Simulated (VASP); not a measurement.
# Nb (R-3m) in VASP: single point with r2SCAN

Aim: the single point of Nb with r2SCAN.

Program: VASP 6.6.1. These are calculated values, not measurements. Logs are shortened: lines on timing, memory, paths and dates and some standing lists are left out, and cuts for length are marked.

**1. The cell of the first run**

The structure is trigonal, space group R-3m (No. 166). Conventional cell: a = 3.173 Å, b = 3.173 Å, c = 6.397 Å, α = 90.00°, β = 90.00°, γ = 120.00°. Nb (site symmetry -3m) has 12 Nb at 2.81 to 3.17 Å within 3.7 Å.

**2. Single point, r2SCAN**

POSCAR reads:

```
Nb
1.0
    1.5866267270      0.9160393680      2.1322305519
   -1.5866267270      0.9160393680      2.1322305519
    0.0000000000     -1.8320787359      2.1322305519
Nb
1
Direct
    0.0000000000      0.0000000000      0.0000000000
```

INCAR.step1 reads:

```
ALGO     = Normal         # electronic algorithm
EDIFF    = 1E-5           # SCF threshold, eV
ENCUT    = 550            # plane-wave cutoff, eV
GGA      = PE             # functional
GGA_COMPAT= False        
ISMEAR   = 0              # smearing method
LASPH    = True           # aspherical terms in the spheres
LCHARG   = False          # write CHGCAR
LREAL    = False          # projectors in reciprocal space
LWAVE    = True           # write WAVECAR
NBANDS   = 12             # bands
NELM     = 120            # most SCF steps
PREC     = Accurate       # precision mode
SIGMA    = 0.1            # smearing width, eV
```

INCAR.step2 reads:

```
ALGO     = Normal         # electronic algorithm
EDIFF    = 1E-6           # SCF threshold, eV
ENCUT    = 550            # plane-wave cutoff, eV
GGA_COMPAT= False        
ISIF     = 2              # what is computed and relaxed
ISMEAR   = 0              # smearing method
ISTART   = 1            
LASPH    = True           # aspherical terms in the spheres
LCHARG   = False          # write CHGCAR
LMIXTAU  = True         
LREAL    = False          # projectors in reciprocal space
LWAVE    = False          # write WAVECAR
METAGGA  = R2SCAN         # meta-GGA
NBANDS   = 12             # bands
NELM     = 120            # most SCF steps
PREC     = Accurate       # precision mode
SIGMA    = 0.1            # smearing width, eV
```

KPOINTS reads:

```
k-points
0
Gamma
  6 6 6
```

Potentials or basis: VASP PAW PBE potentials, release 64 (Nb_sv).

Started as:

```sh
$ cat potpaw_PBE.64/Nb_sv/POTCAR > POTCAR
$ cp INCAR.step1 INCAR
$ mpirun -np 1 vasp_std > vasp.out
$ cp INCAR.step2 INCAR
$ mpirun -np 1 vasp_std > vasp.out
```

OUTCAR:

```text
EDIFF = 1E-6
   ENCUT = 550
   ISIF = 2
   ISMEAR = 0
   ISTART = 1
   LASPH = True
   LREAL = False
   METAGGA = R2SCAN
   NELM = 120
   PREC = Accurate

 ion  position               nearest neighbor table
   1  0.000  0.000  0.000-

  LATTYP: Found a trigonal (rhomboedric) cell.
 ALAT       =     2.8112131938
 COS(alpha) =     0.3629229471

  Lattice vectors:

 A1 = (   1.5866267270,   0.9160393680,   2.1322305519)
 A2 = (  -1.5866267270,   0.9160393680,   2.1322305519)
 A3 = (   0.0000000000,  -1.8320787359,   2.1322305519)

Analysis of symmetry for initial positions (statically):
=====================================================================
 Subroutine PRICEL returns:
 Original cell was already a primitive cell.

 Routine SETGRP: Setting up the symmetry group for a
 trigonal (rhombohedral) supercell.

 Subroutine GETGRP returns: Found 12 space group operations
 (whereof 12 operations were pure point group operations)
 out of a pool of 12 trial point group operations.

The static configuration has the point symmetry D_3d.

Analysis of symmetry for dynamics (positions and initial velocities):
=====================================================================
 Subroutine PRICEL returns:
 Original cell was already a primitive cell.

 Routine SETGRP: Setting up the symmetry group for a
 trigonal (rhombohedral) supercell.

 Subroutine GETGRP returns: Found 12 space group operations
 (whereof 12 operations were pure point group operations)
 out of a pool of 12 trial point group operations.

The dynamic configuration has the point symmetry D_3d.

 Subroutine INISYM returns: Found 12 space group operations
 (whereof 12 operations are pure point group operations),
 and found     1 'primitive' translations

----------------------------------------------------------------------------------------

                                     Primitive cell

  volume of cell :      18.5941

  direct lattice vectors                    reciprocal lattice vectors
     1.586626727  0.916039368  2.132230552     0.315133983  0.181942690  0.156330812
    -1.586626727  0.916039368  2.132230552    -0.315133983  0.181942690  0.156330812
     0.000000000 -1.832078736  2.132230552     0.000000000 -0.363885380  0.156330812

  length of vectors
     2.811213194  2.811213194  2.811213194     0.396045316  0.396045316  0.396045316

  position of ions in fractional coordinates (direct lattice)
     0.000000000  0.000000000  0.000000000

  ion indices of the primitive-cell ions
   primitive index   ion index
                 1           1

----------------------------------------------------------------------------------------

 KPOINTS: k-points

Automatic generation of k-mesh.
 Grid dimensions read from file:
 generate k-points for:    6    6    6

 Generating k-lattice:

  Cartesian coordinates                     Fractional coordinates (reciprocal lattice)
     0.052522330  0.030323782  0.026055135     0.166666667  0.000000000  0.000000000
    -0.052522330  0.030323782  0.026055135     0.000000000  0.166666667  0.000000000
     0.000000000 -0.060647563  0.026055135    -0.000000000 -0.000000000  0.166666667

  Length of vectors
     0.066007553  0.066007553  0.066007553

  Shift w.r.t. Gamma in fractional coordinates (k-lattice)
     0.000000000  0.000000000  0.000000000

 Subroutine IBZKPT returns following result:
 ===========================================

 Found     32 irreducible k-points:

 Following reciprocal coordinates:
            Coordinates               Weight
  0.000000  0.000000  0.000000      1.000000
  0.166667  0.000000  0.000000      6.000000
  0.333333  0.000000  0.000000      6.000000
  0.500000  0.000000  0.000000      3.000000
  0.166667  0.166667  0.000000      6.000000
  0.333333  0.166667  0.000000     12.000000
[... 16 lines left out ...]
  0.500000  0.500000  0.166667      6.000000
 -0.333333  0.500000  0.166667     12.000000
 [... further k-points ...]
   k-points           NKPTS =     32   k-points in BZ     NKDIM =     32   number of bands    NBANDS=     12
   number of dos      NEDOS =    301   number of ions     NIONS =      1
   total plane-waves  NPLWV =  13824
   dimension x,y,z NGX =    24 NGY =   24 NGZ =   24
   dimension x,y,z NGXF=    48 NGYF=   48 NGZF=   48
   ions per type =               1
   NGX,Y,Z   is equivalent  to a cutoff of  14.19, 14.19, 14.19 a.u.
   NGXF,Y,Z  is equivalent  to a cutoff of  28.39, 28.39, 28.39 a.u.
 SYSTEM =  unknown system
   PREC   = accura    normal or accurate (medium, high low for compatibility)
   ISTART =      1    job   : 0-new  1-cont  2-samecut
   ICHARG =      0    charge: 1-file 2-atom 10-const
   ISPIN  =      1    spin polarized calculation?
   LNONCOLLINEAR =      F non collinear calculations
   LSORBIT =      F    spin-orbit coupling
   LASPH  =      T    aspherical Exc in radial PAW
   ENCUT  =  550.0 eV  40.42 Ry    6.36 a.u.   5.38  5.38  5.38*2*pi/ulx,y,z
   NELM   =    120;   NELMIN=  2; NELMDL=  0     # of ELM steps
   EDIFF  = 0.1E-05   stopping-criterion for ELM
   LREAL  =      F    real-space projection
   EDIFFG = 0.1E-04   stopping-criterion for IOM
   NSW    =      0    number of steps for IOM
   IBRION =     -1    ionic relax: 0-MD 1-quasi-New 2-CG
   NFREE  =      0    steps in history (QN), initial steepest desc. (CG)
   ISIF   =      2    stress and relaxation
   ISYM   =      2    0-nonsym 1-usesym 2-fastsym
   POTIM  = 0.5000    time-step for ionic-motion
   TEBEG  =    0.0;   TEEND  =   0.0 temperature during run
   PSTRESS=    0.0 pullay stress
   NELECT =      13.0000    total number of electrons
   NUPDOWN=      -1.0000    fix difference up-down
   EMIN   =  10.00;   EMAX   =-10.00  energy-range for DOS
   EFERMI =   0.00;   METHOD = LEGACY
   ISMEAR =     0;   SIGMA  =   0.10  broadening in eV -4-tet -1-fermi 0-gaus
   EFERMI_NEDOS =   21; number of points for ismear=-14 and -15
   IALGO  =     38    algorithm
   IMIX   =      4    mixing-type and parameters
     AMIX     =   0.40;   BMIX     =  1.00
     AMIX_MAG =   1.60;   BMIX_MAG =  1.00
  volume/ion in A,a.u.               =      18.59       125.48
  Fermi-wavevector in a.u.,A,eV,Ry     =   1.452996  2.745765 28.724596  2.111198
  Thomas-Fermi vector in A             =   2.570314
   LORBIT       =      0    0 simple, 1 ext, 2 COOP (PROOUT), +10 PAW based schemes
   METAGGA = R2SCAN    functional components
   LHFCALC =     F    Hartree Fock is set to
   AEXX    =    0.0000 exact exchange contribution
   IVDW    =     0    specifies the selected vdW correction
   LEPSILON=     F    determine dielectric tensor
   LRPA    =     F    only Hartree local field effects (RPA)
 non-spin polarized calculation
 Gauss-broadening in eV      SIGMA  =   0.10
  energy-cutoff  :      550.00
  volume of cell :       18.59
 maximum number of plane-waves:       552
 NGX is ok and might be reduce to    24
   NGX = 11   NGY = 11   NGZ = 11

 number of electron      13.0000001 magnetization

 Free energy of the ion-electron system (eV)
  ---------------------------------------------------
  ext. energy  EPLUGINS =         0.00000000
  ---------------------------------------------------
  free energy    TOTEN  =       -24.60716977 eV

  energy without entropy =      -24.60128301  energy(sigma->0) =      -24.60422639

 E-fermi :  10.9316     XC(G=0): -13.4046

 val. band max:       10.8734072878   @ k =   0.1667   0.1667   0.1667
 cond. band min:      10.9344767842   @ k =  -0.3333   0.1667   0.1667
 fundamental gap:      0.0610694964
 Fermi energy:        10.9316134416

 k-point     1 :       0.0000    0.0000    0.0000
  band No.  band energies     occupation
      1     -45.4913      2.00000
      2     -20.1642      2.00000
      3     -20.1642      2.00000
      4     -19.8013      2.00000
      5       4.5239      2.00000
      6       9.8133      2.00000
      7       9.8133      2.00000
      8      13.5559      0.00000
      9      14.6224      0.00000
     10      14.6224      0.00000
     11      23.5054      0.00000
     12      27.5552      0.00000

 k-point     2 :       0.1667    0.0000    0.0000
  band No.  band energies     occupation
      1     -45.4403      2.00000
      2     -20.4697      2.00000
      3     -20.1678      2.00000
      4     -19.8895      2.00000
      5       5.4478      2.00000
      6       9.8805      2.00000
      7       9.9692      2.00000
      8      13.5829      0.00000
      9      14.2275      0.00000
     10      14.4366      0.00000
     11      25.1012      0.00000
     12      25.6653      0.00000

 k-point     3 :       0.3333    0.0000    0.0000
  band No.  band energies     occupation
      1     -45.3367      2.00000
      2     -21.1396      2.00000
      3     -20.1747      2.00000
      4     -19.9636      2.00000
      5       6.8914      2.00000
      6       9.9277      2.00000
      7      10.5178      2.00000
      8      13.4471      0.00000
      9      14.3500      0.00000
     10      15.3898      0.00000
     11      22.9205      0.00000
     12      25.6507      0.00000
[... 286 lines left out ...]
 k-point    23 :       0.5000    0.5000    0.1667
  band No.  band energies     occupation
      1     -45.1287      2.00000
      2     -21.3866      2.00000
      3     -20.7697      2.00000
      4     -20.3895      2.00000
      5       7.2791      2.00000
      6       8.6189      2.00000
      7      12.1115      0.00000
      8      13.4952      0.00000
      9      17.3264      0.00000
     10      18.5092      0.00000
     11      23.8852      0.00000
     12      24.3646      0.00000

 k-point    24 :      -0.3333    0.5000    0.1667
  band No.  band energies     occupation
      1     -45.1463      2.00000
      2     -21.2577      2.00000
      3     -20.8076      2.00000
      4     -20.4360      2.00000
      5       7.7389      2.00000
      6       8.7366      2.00000
      7      11.6677      0.00000
      8      13.8375      0.00000
      9      16.3764      0.00000
     10      20.0621      0.00000
     11      22.0477      0.00000
     12      24.0209      0.00000

 [... further k-points ...]

------------------------ aborting loop because EDIFF is reached ----------------------------------------

  FORCE on cell =-STRESS in cart. coord.  units (eV):
  Direction    XX          YY          ZZ          XY          YZ          ZX
  --------------------------------------------------------------------------------------
  -------------------------------------------------------------------------------------
  Total       -0.0262406     -0.0262406     -0.0189064     -0.0000000     -0.0000000      0.0000000
  in kB       -2.2610535     -2.2610535     -1.6290923     -0.0000000     -0.0000000      0.0000000
  external PRESSURE =      -2.0503997 kB  Pullay stress =       0.0000000 kB

 VOLUME and BASIS-vectors are now :
 -----------------------------------------------------------------------------
  energy-cutoff  :      550.00
  volume of cell :       18.59
      direct lattice vectors                 reciprocal lattice vectors
     1.586626727  0.916039368  2.132230552     0.315133983  0.181942690  0.156330812
    -1.586626727  0.916039368  2.132230552    -0.315133983  0.181942690  0.156330812
     0.000000000 -1.832078736  2.132230552     0.000000000 -0.363885380  0.156330812

 POSITION                                       TOTAL-FORCE (eV/Angst)
 -----------------------------------------------------------------------------------
      0.00000      0.00000      0.00000         0.000000      0.000000     -0.000000
 -----------------------------------------------------------------------------------
    total drift:                                0.000000     -0.000000      0.000000

  FREE ENERGIE OF THE ION-ELECTRON SYSTEM (eV)
  ---------------------------------------------------
  free  energy   TOTEN  =       -24.6071697695 eV

  energy  without entropy=      -24.6012830098  energy(sigma->0) =      -24.60422639
```

Run time: 30 s. Hardware: 1 thread of Intel Xeon 8481C, shared host; peak memory 0.14 GiB.

Results:

* Free energy: -24.6072 eV
* Pressure: -0.2 GPa
* Band gap on the k mesh: zero (an odd number of electrons rules out a gap without spin polarisation)

Caveat: the k points lie up to 0.41 Å⁻¹ apart, too coarse for converged energies and pressures of a metal; the PAW data sets were made with another functional, which shifts forces and pressure a little.

The gap in the log of VASP goes by the Fermi energy; the results here count the filled bands.